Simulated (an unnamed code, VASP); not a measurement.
**Ti2OsC6: VASP beside the unnamed code**

```
Ti Os C
1.0
     0.00000    3.35194    3.35194
     3.35194    0.00000    3.35194
     3.35194    3.35194    0.00000
Ti Os C
2 1 6
Direct
  0.25000 0.25000 0.25000
  0.75000 0.75000 0.75000
  0.50000 0.50000 0.50000
  0.81433 0.18567 0.18567
  0.18567 0.81433 0.81433
  0.18567 0.81433 0.18567
  0.81433 0.18567 0.81433
  0.18567 0.18567 0.81433
  0.81433 0.81433 0.18567
```

Alike in both runs: functional PBE; k mesh 4 × 4 × 4; occupations gaussian, width 0.1 eV; no spin polarisation.

The unnamed code relaxed the structure, and its values are those at the end. VASP's run is a single point on that final structure, the one shown.

|  | VASP | unnamed code |
| --- | --- | --- |
| version | VASP 6.6.1 | unnamed code |
| potentials or method | VASP PAW PBE potentials, release 64 (Ti_sv, Os, C) | scalar-relativistic, plane waves, PAW |
| plane-wave cutoff (eV) | 520 | 420 |
| valence electrons in the cell | 56 | 64 |

The unnamed code gave:

- gap on the k mesh at the Fermi level (eV): none
- pressure (GPa): -0.3
- rms of the force components (eV/Å): 0.002

Task: What did VASP give for the same quantities?

Result: gap on the k mesh at the Fermi level (eV): none; pressure (GPa): 0.9; rms of the force components (eV/Å): 0.040.

A gap of «none» marks a metal or a gap that the smearing closes. VASP's potentials hold 56 valence electrons a cell and the unnamed code's 64, so a difference there can come from the potentials and not from the codes.

The k mesh is coarse, so the values compare programs but aren't converged. Neither program's run includes spin-orbit coupling.

Run times:

- unnamed code: 15 s of wall time on 1 thread of an Intel Xeon 6975P-C (Granite Rapids), started by `dft run input.yaml --threads 1 --pin off --max-ram 2048MiB --backend cpu --events-out ev --progress --plain --runs-dir out`.

Each time is that of a single run on a host shared with other jobs, which can slow it. The unnamed code's time covers its whole relaxation, of 9 steps. The unnamed code was a development build.
